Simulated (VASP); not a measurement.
Ga2S:

```
Ga S
1.0
     3.84008    0.00000    0.00000
    -1.92004    3.32561    0.00000
     0.00000    0.00000    4.09750
Ga S
2 1
Cartesian
  0.0000 2.2171 2.0487
  1.9200 1.1085 2.0487
  0.0000 0.0000 0.0000
```

The cell was generated, and may not be a known phase.

- Program: VASP 6.6.1
- Task: relaxation of cell and atoms
- Functional: PBE
- Potentials or basis: VASP PAW PBE potentials, release 64 (Ga_d, S)
- Cutoff: 500 eV
- k mesh: 4 × 4 × 4
- Occupations: gaussian, width 0.15 eV
- Spin: no spin polarisation

At the start: pressure 20.8 GPa; volume 17.44 Å³/atom.

**Question.** How do energy, volume and symmetry change on relaxing?

**Answer.** Over 7 steps the energy falls by 415.9 meV/atom and the volume is 20.41 Å³/atom (+17.0 %); space group P6/mmm (No. 191, to 0.1 Å) before and after.

The path:
| step | energy change (eV) | largest force (eV/Å) | pressure (GPa) | volume (Å³) |
| --- | --- | --- | --- | --- |
| 1 | 0.0000 | 0.0000 | 20.77 | 52.33 |
| 2 | -1.0773 | 0.0000 | -4.85 | 70.70 |
| 3 | -1.1458 | 0.0000 | -1.65 | 65.57 |
| 4 | -1.1467 | 0.0000 | -2.06 | 66.08 |
| 5 | -1.2125 | 0.0000 | -1.30 | 64.03 |
| 6 | -1.2457 | 0.0000 | -0.39 | 61.90 |
| 7 | -1.2476 | 0.0000 | -0.03 | 61.22 |

Final structure:
```cif
data_structure
_symmetry_space_group_name_H-M 'P 1'
_symmetry_Int_Tables_number 1
_cell_length_a 4.3631
_cell_length_b 4.3631
_cell_length_c 3.7131
_cell_angle_alpha 90.000
_cell_angle_beta 90.000
_cell_angle_gamma 120.000
_cell_volume 61.22
loop_
_atom_site_label
_atom_site_type_symbol
_atom_site_fract_x
_atom_site_fract_y
_atom_site_fract_z
_atom_site_occupancy
Ga1 Ga 0.33333 0.66667 0.50000 1
Ga2 Ga 0.66667 0.33333 0.50000 1
S1 S 0.00000 0.00000 0.00000 1
```

Caveat: the k points lie up to 0.42 Å⁻¹ apart in the final cell, too coarse for converged energies and pressures of a metal; the volume moved by over 15 % at a fixed basis, so the end points are rough.

The PBE cell relaxation behind this (3 atoms in its input) needed 2.7 min of wall time on one MPI rank of Intel Xeon (Emerald Rapids). Command: `mpirun -np 1 vasp_std > vasp.out`. The host was shared with other jobs, which can slow a run.
